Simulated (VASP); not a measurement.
Set up this calculation in VASP 6.6.1, as the native input.

```yaml
Task: single point
Functional: PBE
Potentials_or_basis: VASP PAW PBE potentials, release 64 (Zn)
Cutoff: 400 eV
k_mesh: 15 × 15 × 1
Occupations: fermi-dirac, width 0.03 eV
Spin: no spin polarisation
Dipole_correction: yes
Further_INCAR_settings: ALGO = Normal; EDIFF = 1e-06; NBANDS = 12; NELMDL = -8
```

The structure of Zn lies in POSCAR:

```
Zn
1.0
    2.6314776484      0.0000000000      0.0000000000
   -1.3157388242      2.2789264930      0.0000000000
    0.0000000000      0.0000000000     16.0000000000
Zn
1
Direct
    0.0000000000      0.0000000000      0.5000000000
```

This cell differs from its parent crystal: plane stretched by 1.03.

These files were run (other wordings do the same):

INCAR

```
SYSTEM = Zn
PREC = Accurate
ENCUT = 400
EDIFF = 1E-6
ISMEAR = -1
SIGMA = 0.03
LREAL = .False.
LASPH = .True.
NELM = 120
ALGO = Normal
ISIF = 2
LWAVE = .False.
LCHARG = .False.
LDIPOL = .True.
IDIPOL = 3
DIPOL = 0.5 0.5 0.500
GGA = PE
NBANDS = 12
GGA_COMPAT = .False.
NELMDL = -8
```

KPOINTS

```
Automatic mesh
0
Gamma
  15 15 1
  0 0 0
```

Potentials or basis: VASP PAW PBE potentials, release 64 (Zn).

Command:

```bash
$ cat potpaw_PBE.64/Zn/POTCAR > POTCAR
$ mpirun -np 1 vasp_std > vasp.out
```

Results of the run:

| Property | Result |
| --- | --- |
| Band gap on the k mesh | zero (bands 6 and 7 overlap by 3.54 eV) |

Caveat: the cell differs from its parent crystal (plane stretched by 1.03).

It took 46 s on 1 thread of Intel Xeon 8481C, with other jobs on the host, peak memory 0.18 GiB.
